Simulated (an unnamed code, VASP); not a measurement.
One calculation of Al2O3, two programs

Contents of INCAR:

```
SYSTEM = Al2O3
  PREC = Accurate
  ENCUT = 1340
  EDIFF = 1E-6
  ISMEAR = 0
  SIGMA = 0.05
  LREAL = .FALSE.
  LASPH = .TRUE.
  NELM = 120
  ALGO = Normal
  ISIF = 2
  LWAVE = .FALSE.
  LCHARG = .FALSE.
  NBANDS = 20
  GGA_COMPAT = .FALSE.
```

The input KPOINTS:

```
Automatic mesh
0
G
  12 12 12
  0 0 0
```

The input POSCAR:

```
Al2O3
1.0
    1.3751631253      0.7939508006      6.8689543705
   -1.3751631253      0.7939508006      6.8689543705
    0.0000000000     -1.5879016011      6.8689543705
Al O
2 3
Direct
    0.8070612800      0.8070612800      0.8070612800
    0.3067396100      0.3067396100      0.3067396100
    0.9718274100      0.9718274100      0.9718274100
    0.4178758700      0.4178758700      0.4178758700
    0.1934948100      0.1934948100      0.1934948100
```

Input for the unnamed code:

```yaml
crystal:
  lattice:
    - [1.3751631253, 0.7939508006, 6.8689543705]
    - [-1.3751631253, 0.7939508006, 6.8689543705]
    - [0.0, -1.5879016011, 6.8689543705]
  atoms:
    - { symbol: Al, position: [0.80706128, 0.80706128, 0.80706128] }
    - { symbol: Al, position: [0.30673961, 0.30673961, 0.30673961] }
    - { symbol: O, position: [0.97182741, 0.97182741, 0.97182741] }
    - { symbol: O, position: [0.41787587, 0.41787587, 0.41787587] }
    - { symbol: O, position: [0.19349481, 0.19349481, 0.19349481] }
basis:
  ecutwfc: 420
kpoints:
  mp_grid: { grid: [12, 12, 12] }
hamiltonian:
  xc: lda
scf:
  occupations: { method: gaussian, width: 0.05 }
output:
  forces: true
  stress: true
  eigenvalues: true
```

Alike in both runs: task single point; functional LDA; k mesh 12 × 12 × 12; occupations gaussian, width 0.05 eV; no spin polarisation.

```csv
,VASP,unnamed code
version,VASP 6.6.1,unnamed code
potentials or method,"VASP PAW LDA potentials, release 64 (Al, O_h)","scalar-relativistic, plane waves, PAW"
plane-wave cutoff (eV),1340,420
valence electrons in the cell,24,24
```

```tsv
	VASP	unnamed code	unnamed code less VASP
gap on the k mesh at the Fermi level (eV)	2.93	2.89	-0.039
least direct gap on the mesh (eV)	2.93	2.89	-0.039
pressure (GPa)	19.3	17.8	-1.45
traceless stress, the component that is largest in VASP (GPa)	-76.79	-75.36	+1.428
rms of the force components (eV/Å)	0.364	0.370	+0.0056
```

LDA's correlation is that of Perdew and Zunger in VASP and of Perdew and Wang (1992) in the unnamed code. Atom by atom the forces differ by 0.011 eV/Å (rms over components).

Run times:

|  | unnamed code | VASP |
| --- | --- | --- |
| wall time | 23 s | not given |
| run on | 1 thread | 1 core |
| processor | Intel Xeon at 2.5 GHz (Skylake/Cascade Lake) | Intel Xeon Platinum 8488C (Sapphire Rapids) |
| launch command | `dft run input.yaml --threads 1 --pin off --max-ram 2560MiB --backend cpu --events-out ev --progress --plain --runs-dir out` | `mpirun -np 1 vasp_std > vasp.out` |

Each time is that of a single run on a host shared with other jobs, which can slow it. A time includes anything else that the run computed. The unnamed code was a development build. These times show the scale of the cost.
